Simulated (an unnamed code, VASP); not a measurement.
SrMo in VASP and in the unnamed code

```xyz
2
Lattice="2.9102 0.0000 0.0000 0.0000 2.9102 0.0000 0.0000 0.0000 5.4339" Properties=species:S:1:pos:R:3 pbc="T T T"
Sr    1.4551    1.4551    2.7169
Mo    0.0000    0.0000    0.0000
```

Alike in both runs: functional PBE; k mesh 16 × 16 × 12; occupations gaussian, width 0.1 eV; no spin polarisation.

The unnamed code relaxed the structure, and its values are those at the end. VASP's run is a single point on that final structure, the one shown.

|  | VASP | unnamed code |
| --- | --- | --- |
| version | VASP 6.6.1 | unnamed code |
| potentials or method | VASP PAW PBE potentials, release 64 (Sr_sv, Mo_sv) | scalar-relativistic, plane waves, PAW |
| plane-wave cutoff (eV) | 520 | 420 |
| valence electrons in the cell | 24 | 24 |

```csv
,VASP,unnamed code,unnamed code less VASP
gap on the k mesh at the Fermi level (eV),none,none,-
pressure (GPa),0.4,0.0,-0.41
```

A gap of «none» marks a metal or a gap that the smearing closes. The functional is the same, so the differences come from potentials, cutoffs and numerics.

Run times:

|  | VASP | unnamed code |
| --- | --- | --- |
| wall time | not given | 148 s |
| run on | 1 core | 1 thread |
| processor | Intel Xeon 8259CL | Arm Neoverse V2 |
| launch command | `mpirun -np 1 vasp_std > vasp.out` | `dft run input.yaml --threads 1 --pin off --max-ram 2560MiB --backend cpu --events-out ev --progress --plain --runs-dir out` |

Each run was timed once on a host shared with other jobs, which can slow it. The unnamed code's time covers its whole relaxation, of 12 steps. The unnamed code was a development build. These times show the scale of the cost.
